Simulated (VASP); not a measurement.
# MoSeS in VASP: single point with LDA

Aim: the single point of MoSeS with LDA.

Program: VASP 6.6.1. These are calculated values, not measurements. Logs are shortened: lines on timing, memory, paths and dates and some standing lists are left out, and cuts for length are marked.

### 1 The cell of the first run

The cell holds a slab with vacuum, 3 atoms: a = 3.153 Å, b = 3.153 Å, c = 24.340 Å, α = 90.00°, β = 90.00°, γ = 120.00°.

### 2 Single point, LDA

Contents of INCAR:

```
ALGO = Normal ; DIPOL = 0.5 0.5 0.625
EDIFF = 1E-6 ; ENCUT = 400
GGA_COMPAT = False ; IDIPOL = 3
ISIF = 2 ; ISMEAR = 0
LASPH = True ; LCHARG = False
LDIPOL = True ; LREAL = False
LWAVE = False ; NBANDS = 20
NELM = 120 ; NELMDL = -8
PREC = Accurate ; SIGMA = 0.04
```

Contents of KPOINTS:

```
k-points
0
Gamma
  12 12 1
```

Contents of POSCAR:

```
MoSeS
1.0
    3.1534345864      0.0000000000      0.0000000000
   -1.5767172932      2.7309544610      0.0000000000
    0.0000000000      0.0000000000     24.3400000000
S Mo Se
1 1 1
Direct
    0.0000000000      0.0000000000      0.5594015431
    0.3333333333      0.6666666667      0.6222146985
    0.0000000000      0.0000000000      0.6921265110
```

Potentials or basis: VASP PAW LDA potentials, release 64 (S, Mo_sv, Se).

Launch:

```sh
cat potpaw_LDA.64/S/POTCAR potpaw_LDA.64/Mo_sv/POTCAR potpaw_LDA.64/Se/POTCAR > POTCAR
mpirun -np 1 vasp_std > vasp.out
```

OUTCAR:

```text
EDIFF = 1E-6
   ENCUT = 400
   ISIF = 2
   ISMEAR = 0
   LASPH = True
   LREAL = False
   NELM = 120
   NELMDL = -8
   PREC = Accurate

 ion  position               nearest neighbor table
   1  0.000  0.000  0.559-   2 2.38   2 2.38   2 2.38
   2  0.333  0.667  0.622-   1 2.38   1 2.38   1 2.38   3 2.49   3 2.49   3 2.49
   3  0.000  0.000  0.692-   2 2.49   2 2.49   2 2.49

  LATTYP: Found a hexagonal cell.
 ALAT       =     3.1534345864
 C/A-ratio  =     7.7185682256

  Lattice vectors:

 A1 = (   3.1534345864,   0.0000000000,   0.0000000000)
 A2 = (  -1.5767172932,   2.7309544610,   0.0000000000)
 A3 = (   0.0000000000,   0.0000000000,  24.3400000000)

Analysis of symmetry for initial positions (statically):
=====================================================================
 Subroutine PRICEL returns:
 Original cell was already a primitive cell.

 Routine SETGRP: Setting up the symmetry group for a
 hexagonal supercell.

 Subroutine GETGRP returns: Found  6 space group operations
 (whereof  6 operations were pure point group operations)
 out of a pool of 24 trial point group operations.

The static configuration has the point symmetry C_3v.

Analysis of symmetry for dynamics (positions and initial velocities):
=====================================================================
 Subroutine PRICEL returns:
 Original cell was already a primitive cell.

 Routine SETGRP: Setting up the symmetry group for a
 hexagonal supercell.

 Subroutine GETGRP returns: Found  6 space group operations
 (whereof  6 operations were pure point group operations)
 out of a pool of 24 trial point group operations.

The dynamic configuration has the point symmetry C_3v.

 Subroutine INISYM returns: Found  6 space group operations
 (whereof  6 operations are pure point group operations),
 and found     1 'primitive' translations

----------------------------------------------------------------------------------------

                                     Primitive cell

  volume of cell :     209.6133

  direct lattice vectors                    reciprocal lattice vectors
     3.153434586  0.000000000  0.000000000     0.317114553  0.183086173  0.000000000
    -1.576717293  2.730954461  0.000000000     0.000000000  0.366172345  0.000000000
     0.000000000  0.000000000 24.340000000     0.000000000  0.000000000  0.041084634

  length of vectors
[... 81 lines left out ...]
   NSW    =      0    number of steps for IOM
   IBRION =     -1    ionic relax: 0-MD 1-quasi-New 2-CG
   NFREE  =      0    steps in history (QN), initial steepest desc. (CG)
   ISIF   =      2    stress and relaxation
   ISYM   =      2    0-nonsym 1-usesym 2-fastsym
   POTIM  = 0.5000    time-step for ionic-motion
   TEBEG  =    0.0;   TEEND  =   0.0 temperature during run
   PSTRESS=    0.0 pullay stress
   NELECT =      26.0000    total number of electrons
   NUPDOWN=      -1.0000    fix difference up-down
   EMIN   =  10.00;   EMAX   =-10.00  energy-range for DOS
   EFERMI =   0.00;   METHOD = LEGACY
   ISMEAR =     0;   SIGMA  =   0.04  broadening in eV -4-tet -1-fermi 0-gaus
   EFERMI_NEDOS =   21; number of points for ismear=-14 and -15
   IALGO  =     38    algorithm
   IMIX   =      4    mixing-type and parameters
     AMIX     =   0.40;   BMIX     =  1.00
     AMIX_MAG =   1.60;   BMIX_MAG =  1.00
  volume/ion in A,a.u.               =      69.87       471.51
  Fermi-wavevector in a.u.,A,eV,Ry     =   0.816444  1.542855  9.069379  0.666581
  Thomas-Fermi vector in A             =   1.926713
   LORBIT       =      0    0 simple, 1 ext, 2 COOP (PROOUT), +10 PAW based schemes
   GGA     = CA    functional components
   LHFCALC =     F    Hartree Fock is set to
   AEXX    =    0.0000 exact exchange contribution
   IVDW    =     0    specifies the selected vdW correction
   LEPSILON=     F    determine dielectric tensor
   LRPA    =     F    only Hartree local field effects (RPA)
 non-spin polarized calculation
 Gauss-broadening in eV      SIGMA  =   0.04
  energy-cutoff  :      400.00
  volume of cell :      209.61
 maximum number of plane-waves:      3833
 NGX is ok and might be reduce to    24
   NGX = 11   NGY = 11   NGZ = 79

 dipolmoment           0.000000      0.000000      0.000014 electrons x Angstroem

 number of electron      26.0000007 magnetization

 dipolmoment           0.000000      0.000000     -0.033623 electrons x Angstroem

 Free energy of the ion-electron system (eV)
  ---------------------------------------------------
  ext. energy  EPLUGINS =         0.00000000
  ---------------------------------------------------
  free energy    TOTEN  =       -23.40374649 eV

  energy without entropy =      -23.40374649  energy(sigma->0) =      -23.40374649

 E-fermi :  -2.1620     XC(G=0):  -3.3610

 val. band max:       -2.5452527642   @ k =   0.3333   0.3333   0.0000
 cond. band min:      -0.8339308169   @ k =   0.1667   0.1667   0.0000
 fundamental gap:      1.7113219473
 Fermi energy:        -2.1620149157

 k-point     1 :       0.0000    0.0000    0.0000
  band No.  band energies     occupation
      1     -62.8901      2.00000
      2     -37.3124      2.00000
      3     -37.0024      2.00000
      4     -37.0024      2.00000
      5     -17.0736      2.00000
      6     -15.6429      2.00000
[... 426 lines left out ...]
     19       4.6282      0.00000
     20       6.8488      0.00000

------------------------ aborting loop because EDIFF is reached ----------------------------------------

 vacuum level on the upper side and lower side of the slab       (xc-potential included)        -0.356         0.334

  FORCE on cell =-STRESS in cart. coord.  units (eV):
  Direction    XX          YY          ZZ          XY          YZ          ZX
  --------------------------------------------------------------------------------------
  -------------------------------------------------------------------------------------
  Total        0.8394139      0.8394139      0.0442977     -0.0000000     -0.0000000      0.0000000
  in kB        6.4160519      6.4160519      0.3385887     -0.0000000     -0.0000000      0.0000000
  external PRESSURE =       4.3902308 kB  Pullay stress =       0.0000000 kB

 VOLUME and BASIS-vectors are now :
 -----------------------------------------------------------------------------
  energy-cutoff  :      400.00
  volume of cell :      209.61
      direct lattice vectors                 reciprocal lattice vectors
     3.153434586  0.000000000  0.000000000     0.317114553  0.183086173  0.000000000
    -1.576717293  2.730954461  0.000000000     0.000000000  0.366172345  0.000000000
     0.000000000  0.000000000 24.340000000     0.000000000  0.000000000  0.041084634

 POSITION                                       TOTAL-FORCE (eV/Angst)
 -----------------------------------------------------------------------------------
      0.00000      0.00000     13.61583        -0.000000      0.000000     -0.015672
     -0.00000      1.82064     15.14471        -0.000000      0.000000     -0.052155
      0.00000      0.00000     16.84636         0.000000     -0.000000      0.067827
 -----------------------------------------------------------------------------------
    total drift:                                0.000001     -0.000000     -0.000289

  FREE ENERGIE OF THE ION-ELECTRON SYSTEM (eV)
  ---------------------------------------------------
  free  energy   TOTEN  =       -23.4037464865 eV

  energy  without entropy=      -23.4037464865  energy(sigma->0) =      -23.40374649

 vacuum level on the upper side and lower side of the slab         2.936         3.643
```

OSZICAR:

```text
N       E                     dE             d eps       ncg     rms          rms(c)
DAV:   1     0.129194945066E+03    0.12919E+03   -0.12008E+04  1056   0.821E+02
DAV:   2    -0.151418911433E+02   -0.14434E+03   -0.14151E+03  1020   0.208E+02
DAV:   3    -0.244964453741E+02   -0.93546E+01   -0.92734E+01  1004   0.481E+01
[... 19 lines left out ...]
DAV:  23    -0.234037361485E+02   -0.23670E-04   -0.76656E-07   732   0.309E-03    0.129E-03
DAV:  24    -0.234037414401E+02   -0.52916E-05   -0.15302E-07   736   0.146E-03    0.989E-04
DAV:  25    -0.234037439147E+02   -0.24746E-05   -0.36402E-08   556   0.681E-04    0.324E-04
DAV:  26    -0.234037460453E+02   -0.21306E-05   -0.63421E-08   612   0.589E-04    0.287E-04
DAV:  27    -0.234037464865E+02   -0.44123E-06   -0.92213E-09   528   0.329E-04
   1 F= -.23403746E+02 E0= -.23403746E+02  d E =-.426869E-43
```

stdout:

```text
POSCAR found type information on POSCAR S MoSe
 POSCAR found :  3 types and       3 ions
 scaLAPACK will be used
 LDA part: xc-table for (Slater(with rela. corr.)+CA(PZ))
 , standard interpolation
 POSCAR, INCAR and KPOINTS ok, starting setup
 FFT: planning ... GRIDC
 FFT: planning ... GRID_SOFT
 FFT: planning ... GRID
 WAVECAR not read
 entering main loop
```

Run time: 2.9 min. Hardware: 1 thread of Intel Xeon 8259CL, shared host; peak memory 0.25 GiB.

What came out:

```
Free energy            : -23.4037 eV
Largest force          : 0.068 eV/Å
Band gap on the k mesh : 1.71 eV (least direct gap 1.87 eV)
```

Forces in eV/Å, atoms in the order of the input:
```
S    0.000  0.000 -0.016
Mo   0.000  0.000 -0.052
Se   0.000  0.000  0.068
```

Levels at points of the mesh, in eV from the valence-band top:
| k point | band 10 | band 11 | band 12 | band 13 | band 14 | band 15 | band 16 | band 17 |
| --- | --- | --- | --- | --- | --- | --- | --- | --- |
| (0.00, 0.00, 0.00) | -2.14 | -1.08 | -1.08 | -0.22 | 3.09 | 3.09 | 3.48 | 3.48 |
| (0.50, 0.00, 0.00) | -3.01 | -2.01 | -0.65 | -0.54 | 2.41 | 2.76 | 3.86 | 4.49 |
